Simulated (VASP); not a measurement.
# Al3Si (Pm-3n) in VASP: single point with r2SCAN

Aim: the single point of Al3Si with r2SCAN.

All numbers are computed with VASP 6.6.1; they aren't measurements. Logs are shortened: lines on timing, memory, paths and dates and some standing lists are left out, and cuts for length are marked.

**1. The cell of the first run**

Symmetry: Pm-3n, No. 223, cubic system. The conventional cell has a = 4.735 Å, b = 4.735 Å, c = 4.735 Å, α = 90.00°, β = 90.00°, γ = 90.00°. Within 3.1 Å of Al (site symmetry -4m2) lie 10 Al at 2.37 to 2.90 Å and 4 Si at 2.65 Å. Within 3.5 Å of Si (site symmetry m-3) lie 12 Al at 2.65 Å.

**2. Single point, r2SCAN**

Contents of POSCAR:

```
Al3Si
1.0
    4.7347330000      0.0000000000      0.0000000000
    0.0000000000      4.7347330000      0.0000000000
    0.0000000000      0.0000000000      4.7347330000
Al Si
6 2
Direct
    0.2500000000      0.0000000000      0.5000000000
    0.5000000000      0.7500000000      0.0000000000
    0.7500000000      0.0000000000      0.5000000000
    0.5000000000      0.2500000000      0.0000000000
    0.0000000000      0.5000000000      0.7500000000
    0.0000000000      0.5000000000      0.2500000000
    0.0000000000      0.0000000000      0.0000000000
    0.5000000000      0.5000000000      0.5000000000
```

Contents of INCAR.step1:

```
SYSTEM = Al3Si
  ALGO = Normal
  EDIFF = 1E-5
  ENCUT = 550
  GGA = PE
  GGA_COMPAT = .False.
  ISMEAR = -1
  LASPH = .True.
  LCHARG = .False.
  LREAL = .False.
  LWAVE = .True.
  NBANDS = 23
  NELM = 120
  PREC = Accurate
  SIGMA = 0.0546
```

Contents of INCAR.step2:

```
SYSTEM = Al3Si
  ALGO = Normal
  EDIFF = 1E-6
  ENCUT = 550
  GGA_COMPAT = .False.
  ISIF = 2
  ISMEAR = -1
  ISTART = 1
  LASPH = .True.
  LCHARG = .True.
  LELF = .True.
  LMIXTAU = .True.
  LREAL = .False.
  LVHAR = .True.
  LWAVE = .False.
  METAGGA = R2SCAN
  NBANDS = 23
  NELM = 120
  PREC = Accurate
  SIGMA = 0.0546
```

Contents of KPOINTS:

```
k-points
0
Gamma
  4 4 4
  0 0 0
```

Potentials or basis: VASP PAW PBE potentials, release 64 (Al, Si).

The run is started by

```
$ cat potpaw_PBE.64/Al/POTCAR potpaw_PBE.64/Si/POTCAR > POTCAR
$ cp INCAR.step1 INCAR
$ mpirun -np 1 vasp_std > vasp.out
$ cp INCAR.step2 INCAR
$ mpirun -np 1 vasp_std > vasp.out
```

OUTCAR:

```text
SYSTEM = Al3Si
   EDIFF = 1E-6
   ENCUT = 550
   ISIF = 2
   ISMEAR = -1
   ISTART = 1
   LASPH = .True.
   LREAL = .False.
   METAGGA = R2SCAN
   NELM = 120
   PREC = Accurate

 ion  position               nearest neighbor table
   1  0.250  0.000  0.500-   3 2.37   3 2.37   8 2.65   7 2.65   8 2.65   7 2.65   4 2.90   2 2.90
                             4 2.90   5 2.90   5 2.90   6 2.90   6 2.90   2 2.90
   2  0.500  0.750  0.000-   4 2.37   4 2.37   8 2.65   8 2.65   7 2.65   7 2.65   1 2.90   1 2.90
                             3 2.90   5 2.90   6 2.90   5 2.90   6 2.90   3 2.90
   3  0.750  0.000  0.500-   1 2.37   1 2.37   8 2.65   7 2.65   8 2.65   7 2.65   4 2.90   2 2.90
                             4 2.90   5 2.90   5 2.90   6 2.90   6 2.90   2 2.90
   4  0.500  0.250  0.000-   2 2.37   2 2.37   8 2.65   8 2.65   7 2.65   7 2.65   3 2.90   1 2.90
                             3 2.90   5 2.90   6 2.90   5 2.90   6 2.90   1 2.90
   5  0.000  0.500  0.750-   6 2.37   6 2.37   8 2.65   7 2.65   7 2.65   8 2.65   3 2.90   4 2.90
                             1 2.90   3 2.90   1 2.90   2 2.90   4 2.90   2 2.90
   6  0.000  0.500  0.250-   5 2.37   5 2.37   8 2.65   7 2.65   7 2.65   8 2.65   3 2.90   4 2.90
                             1 2.90   3 2.90   1 2.90   2 2.90   4 2.90   2 2.90
   7  0.000  0.000  0.000-   1 2.65   2 2.65   3 2.65   4 2.65   5 2.65   6 2.65   1 2.65   3 2.65
                             5 2.65   6 2.65   2 2.65   4 2.65
   8  0.500  0.500  0.500-   1 2.65   2 2.65   3 2.65   4 2.65   5 2.65   6 2.65   2 2.65   4 2.65
                             1 2.65   3 2.65   5 2.65   6 2.65

  LATTYP: Found a simple cubic cell.
 ALAT       =     4.7347330000

  Lattice vectors:

 A1 = (   4.7347330000,   0.0000000000,   0.0000000000)
 A2 = (   0.0000000000,   4.7347330000,   0.0000000000)
 A3 = (   0.0000000000,   0.0000000000,   4.7347330000)

Analysis of symmetry for initial positions (statically):
=====================================================================
 Subroutine PRICEL returns:
 Original cell was already a primitive cell.

 Routine SETGRP: Setting up the symmetry group for a
 simple cubic supercell.

 Subroutine GETGRP returns: Found 48 space group operations
 (whereof 24 operations were pure point group operations)
 out of a pool of 48 trial point group operations.

The static configuration has the point symmetry T_h .
 The point group associated with its full space group is O_h .

Analysis of symmetry for dynamics (positions and initial velocities):
=====================================================================
 Subroutine PRICEL returns:
 Original cell was already a primitive cell.

 Routine SETGRP: Setting up the symmetry group for a
 simple cubic supercell.

 Subroutine GETGRP returns: Found 48 space group operations
 (whereof 24 operations were pure point group operations)
 out of a pool of 48 trial point group operations.

The dynamic configuration has the point symmetry T_h .
 The point group associated with its full space group is O_h .

 Subroutine INISYM returns: Found 48 space group operations
 (whereof 24 operations are pure point group operations),
 and found     1 'primitive' translations

----------------------------------------------------------------------------------------

                                     Primitive cell

  volume of cell :     106.1418

  direct lattice vectors                    reciprocal lattice vectors
     4.734733000  0.000000000  0.000000000     0.211205151  0.000000000  0.000000000
     0.000000000  4.734733000  0.000000000     0.000000000  0.211205151  0.000000000
     0.000000000  0.000000000  4.734733000     0.000000000  0.000000000  0.211205151

  length of vectors
     4.734733000  4.734733000  4.734733000     0.211205151  0.211205151  0.211205151

  position of ions in fractional coordinates (direct lattice)
     0.250000000  0.000000000  0.500000000
     0.500000000  0.750000000  0.000000000
     0.750000000  0.000000000  0.500000000
     0.500000000  0.250000000  0.000000000
     0.000000000  0.500000000  0.750000000
     0.000000000  0.500000000  0.250000000
     0.000000000  0.000000000  0.000000000
     0.500000000  0.500000000  0.500000000

  ion indices of the primitive-cell ions
   primitive index   ion index
                 1           1
                 2           2
                 3           3
                 4           4
                 5           5
                 6           6
                 7           7
                 8           8

----------------------------------------------------------------------------------------

 KPOINTS: k-points

Automatic generation of k-mesh.
 Grid dimensions read from file:
 generate k-points for:    4    4    4

 Generating k-lattice:

  Cartesian coordinates                     Fractional coordinates (reciprocal lattice)
     0.052801288  0.000000000  0.000000000     0.250000000  0.000000000  0.000000000
     0.000000000  0.052801288  0.000000000     0.000000000  0.250000000  0.000000000
     0.000000000  0.000000000  0.052801288     0.000000000  0.000000000  0.250000000

  Length of vectors
     0.052801288  0.052801288  0.052801288

  Shift w.r.t. Gamma in fractional coordinates (k-lattice)
     0.000000000  0.000000000  0.000000000

 Subroutine IBZKPT returns following result:
 ===========================================

 Found     10 irreducible k-points:

 Following reciprocal coordinates:
            Coordinates               Weight
  0.000000  0.000000  0.000000      1.000000
  0.250000  0.000000  0.000000      6.000000
  0.500000  0.000000  0.000000      3.000000
  0.250000  0.250000  0.000000     12.000000
  0.500000  0.250000  0.000000     12.000000
  0.500000  0.500000  0.000000      3.000000
  0.250000  0.250000  0.250000      8.000000
  0.500000  0.250000  0.250000     12.000000
  0.500000  0.500000  0.250000      6.000000
  0.500000  0.500000  0.500000      1.000000
   k-points           NKPTS =     10   k-points in BZ     NKDIM =     10   number of bands    NBANDS=     23
   number of dos      NEDOS =    301   number of ions     NIONS =      8
   total plane-waves  NPLWV =  46656
   dimension x,y,z NGX =    36 NGY =   36 NGZ =   36
   dimension x,y,z NGXF=    72 NGYF=   72 NGZF=   72
   ions per type =               6   2
   NGX,Y,Z   is equivalent  to a cutoff of  12.64, 12.64, 12.64 a.u.
   NGXF,Y,Z  is equivalent  to a cutoff of  25.28, 25.28, 25.28 a.u.
 SYSTEM =  Al3Si
   PREC   = accura    normal or accurate (medium, high low for compatibility)
   ISTART =      1    job   : 0-new  1-cont  2-samecut
   ICHARG =      0    charge: 1-file 2-atom 10-const
   ISPIN  =      1    spin polarized calculation?
   LNONCOLLINEAR =      F non collinear calculations
   LSORBIT =      F    spin-orbit coupling
   LASPH  =      T    aspherical Exc in radial PAW
   ENCUT  =  550.0 eV  40.42 Ry    6.36 a.u.   9.05  9.05  9.05*2*pi/ulx,y,z
   NELM   =    120;   NELMIN=  2; NELMDL=  0     # of ELM steps
   EDIFF  = 0.1E-05   stopping-criterion for ELM
   LREAL  =      F    real-space projection
   EDIFFG = 0.1E-04   stopping-criterion for IOM
   NSW    =      0    number of steps for IOM
   IBRION =     -1    ionic relax: 0-MD 1-quasi-New 2-CG
   NFREE  =      0    steps in history (QN), initial steepest desc. (CG)
   ISIF   =      2    stress and relaxation
   ISYM   =      2    0-nonsym 1-usesym 2-fastsym
   POTIM  = 0.5000    time-step for ionic-motion
   TEBEG  =    0.0;   TEEND  =   0.0 temperature during run
   PSTRESS=    0.0 pullay stress
   NELECT =      26.0000    total number of electrons
   NUPDOWN=      -1.0000    fix difference up-down
   EMIN   =  10.00;   EMAX   =-10.00  energy-range for DOS
   EFERMI =   0.00;   METHOD = LEGACY
   ISMEAR =    -1;   SIGMA  =   0.05  broadening in eV -4-tet -1-fermi 0-gaus
   EFERMI_NEDOS =   21; number of points for ismear=-14 and -15
   IALGO  =     38    algorithm
   IMIX   =      4    mixing-type and parameters
     AMIX     =   0.40;   BMIX     =  1.00
     AMIX_MAG =   1.60;   BMIX_MAG =  1.00
  volume/ion in A,a.u.               =      13.27        89.54
  Fermi-wavevector in a.u.,A,eV,Ry     =   1.024323  1.935691 14.275757  1.049239
  Thomas-Fermi vector in A             =   2.158104
   LORBIT       =      0    0 simple, 1 ext, 2 COOP (PROOUT), +10 PAW based schemes
   METAGGA = R2SCAN    functional components
   LHFCALC =     F    Hartree Fock is set to
   AEXX    =    0.0000 exact exchange contribution
   IVDW    =     0    specifies the selected vdW correction
   LEPSILON=     F    determine dielectric tensor
   LRPA    =     F    only Hartree local field effects (RPA)
 non-spin polarized calculation
  energy-cutoff  :      550.00
  volume of cell :      106.14
 maximum number of plane-waves:      3136
   NGX = 19   NGY = 19   NGZ = 19

 number of electron      25.9999999 magnetization

 Free energy of the ion-electron system (eV)
  ---------------------------------------------------
  ext. energy  EPLUGINS =         0.00000000
  ---------------------------------------------------
  free energy    TOTEN  =       -55.23455259 eV

  energy without entropy =      -55.19932091  energy(sigma->0) =      -55.21693675

 E-fermi :  10.7875     XC(G=0): -11.8916

 val. band max:       10.7518681008   @ k =   0.2500   0.0000   0.0000
 cond. band min:      10.7879908106   @ k =   0.5000   0.0000   0.0000
 fundamental gap:      0.0361227098
 Fermi energy:        10.7874941897

 k-point     1 :       0.0000    0.0000    0.0000
  band No.  band energies     occupation
      1      -3.6183      2.00000
      2       1.4390      2.00000
      3       3.3356      2.00000
      4       3.3356      2.00000
      5       3.3356      2.00000
      6       3.9430      2.00000
[... 15 lines left out ...]
     22      16.5469      0.00000
     23      16.5469      0.00000

 k-point     2 :       0.2500    0.0000    0.0000
  band No.  band energies     occupation
      1      -3.1937      2.00000
      2       0.0281      2.00000
      3       2.8187      2.00000
      4       3.7282      2.00000
      5       3.7282      2.00000
      6       4.3327      2.00000
[... 15 lines left out ...]
     22      15.1270      0.00000
     23      15.1270      0.00000

 k-point     3 :       0.5000    0.0000    0.0000
  band No.  band energies     occupation
      1      -1.9394      2.00000
      2      -1.9394      2.00000
      3       3.9408      2.00000
      4       3.9408      2.00000
      5       4.7274      2.00000
      6       4.7274      2.00000
[... 15 lines left out ...]
     22      16.7885      0.00000
     23      18.2046      0.00000

 k-point     4 :       0.2500    0.2500    0.0000
  band No.  band energies     occupation
      1      -2.7727      2.00000
      2       0.0495      2.00000
      3       1.1449      2.00000
      4       3.8846      2.00000
      5       3.9457      2.00000
      6       4.1141      2.00000
[... 15 lines left out ...]
     22      16.5727      0.00000
     23      17.2756      0.00000

 k-point     5 :       0.5000    0.2500    0.0000
  band No.  band energies     occupation
      1      -1.5398      2.00000
      2      -1.5394      2.00000
      3       1.9101      2.00000
      4       1.9301      2.00000
      5       4.9091      2.00000
      6       5.0951      2.00000
[... 70 lines left out ...]
 k-point     8 :       0.5000    0.2500    0.2500
  band No.  band energies     occupation
      1      -1.1457      2.00000
      2      -1.1457      2.00000
      3       2.0090      2.00000
      4       2.0090      2.00000
      5       2.7845      2.00000
      6       2.7845      2.00000
[... 15 lines left out ...]
     22      16.5039      0.00000
     23      17.9643      0.00000

 k-point     9 :       0.5000    0.5000    0.2500
  band No.  band energies     occupation
      1      -0.3430      2.00000
      2      -0.3430      2.00000
      3       0.7212      2.00000
      4       0.7304      2.00000
      5       3.4064      2.00000
      6       3.4064      2.00000
[... 15 lines left out ...]
     22      16.4969      0.00000
     23      16.7690      0.00000

 k-point    10 :       0.5000    0.5000    0.5000
  band No.  band energies     occupation
      1       0.2923      2.00000
      2       0.2923      2.00000
      3       1.9667      2.00000
      4       1.9667      2.00000
      5       1.9667      2.00000
      6       1.9667      2.00000
[... 15 lines left out ...]
     22      14.2565      0.00000
     23      14.2565      0.00000

------------------------ aborting loop because EDIFF is reached ----------------------------------------

  FORCE on cell =-STRESS in cart. coord.  units (eV):
  Direction    XX          YY          ZZ          XY          YZ          ZX
  --------------------------------------------------------------------------------------
  -------------------------------------------------------------------------------------
  Total       12.6833249     12.6833249     12.6833249     -0.0000000      0.0000000      0.0000000
  in kB      191.4508156    191.4508156    191.4508156     -0.0000000      0.0000000      0.0000000
  external PRESSURE =     191.4508156 kB  Pullay stress =       0.0000000 kB

 VOLUME and BASIS-vectors are now :
 -----------------------------------------------------------------------------
  energy-cutoff  :      550.00
  volume of cell :      106.14
      direct lattice vectors                 reciprocal lattice vectors
     4.734733000  0.000000000  0.000000000     0.211205151  0.000000000  0.000000000
     0.000000000  4.734733000  0.000000000     0.000000000  0.211205151  0.000000000
     0.000000000  0.000000000  4.734733000     0.000000000  0.000000000  0.211205151

 POSITION                                       TOTAL-FORCE (eV/Angst)
 -----------------------------------------------------------------------------------
      1.18368      0.00000      2.36737        -0.000000     -0.000000     -0.000000
      2.36737      3.55105      0.00000         0.000000     -0.000000     -0.000000
      3.55105      0.00000      2.36737         0.000000     -0.000000      0.000000
      2.36737      1.18368      0.00000        -0.000000      0.000000      0.000000
      0.00000      2.36737      3.55105        -0.000000      0.000000     -0.000000
      0.00000      2.36737      1.18368         0.000000     -0.000000      0.000000
      0.00000      0.00000      0.00000         0.000000      0.000000     -0.000000
      2.36737      2.36737      2.36737         0.000000      0.000000     -0.000000
 -----------------------------------------------------------------------------------
    total drift:                               -0.000000     -0.000000      0.000000

  FREE ENERGIE OF THE ION-ELECTRON SYSTEM (eV)
  ---------------------------------------------------
  free  energy   TOTEN  =       -55.2345525874 eV

  energy  without entropy=      -55.1993209065  energy(sigma->0) =      -55.21693675
```

It used 54 s of CPU time on 1 thread of Intel(R) Xeon(R) Processor (Emerald Rapids) (shared host).

Results:

| Item | Value |
| --- | --- |
| Free energy | -55.2346 eV |
| Pressure | 19.1 GPa |
| Band gap on the k mesh | zero (bands 13 and 14 overlap by 3.45 eV) |

Levels at points of the mesh, in eV from the Fermi level:
| k point | band 9 | band 10 | band 11 | band 12 | band 13 | band 14 | band 15 | band 16 |
| --- | --- | --- | --- | --- | --- | --- | --- | --- |
| (0.00, 0.00, 0.00) | -2.72 | -2.72 | -1.16 | -1.16 | -0.85 | -0.45 | -0.45 | -0.45 |
| (0.50, 0.00, 0.00) | -5.18 | -5.18 | -0.31 | -0.31 | 0.00 | 0.00 | 1.19 | 1.19 |
| (0.50, 0.50, 0.00) | -4.18 | -4.18 | -3.76 | -2.37 | 1.12 | 1.77 | 2.10 | 2.10 |
| (0.50, 0.50, 0.50) | 2.48 | 2.48 | 2.48 | 2.48 | 2.48 | 2.48 | 3.26 | 3.26 |

Caveat: the cell stands under pressure; the PAW data sets were made with another functional, which shifts forces and pressure a little.

The gap in the log of VASP goes by the Fermi energy; the results here count the filled bands.